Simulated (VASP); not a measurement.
A run of VASP 6.6.1 is set up as follows.

Contents of INCAR:

```
SYSTEM = BeS2
ALGO = Normal ; EDIFF = 1E-7
EDIFFG = -0.08 ; ENCUT = 600
GGA = PE ; GGA_COMPAT = .False.
IBRION = 2 ; ISIF = 3
ISMEAR = 0 ; LASPH = .True.
LCHARG = .False. ; LREAL = .False.
LWAVE = .False. ; NELM = 120
NELMIN = 4 ; NSW = 36
PREC = Accurate ; SIGMA = 0.2
```

Contents of KPOINTS:

```
k-points
0
Gamma
  6 6 4
  0 0 0
```

The input POSCAR:

```
BeS2
1.0
    3.6949740900      0.0000000000      0.0000000000
   -1.8474870400      3.1999414300      0.0000000000
    0.0000000000      0.0000000000      5.1499774000
Be S
1 2
Direct
    0.0000000000      0.0000000000      0.3918199300
    0.0000000000      0.0000000000      0.9870256100
    0.3333333300      0.6666666700      0.4503296300
```

Potentials or basis: VASP PAW PBE potentials, release 64 (Be, S).

Run with:

```bash
$ cat potpaw_PBE.64/Be/POTCAR potpaw_PBE.64/S/POTCAR > POTCAR
$ mpirun -np 1 vasp_std > vasp.out
```

(1) What does it give for the space group after relaxing (to 0.1 Å)?

(2) Estimate the band gap on the k mesh.

## Answers

(1) P3m1 (No. 156).

(2) zero (bands 7 and 8 overlap by 2.39 eV).

The PBE cell relaxation behind this (3 atoms in its input) needed 2.2 min (wall time) on one MPI rank of Intel Xeon 8481C. The host was shared with other jobs, which can slow a run.
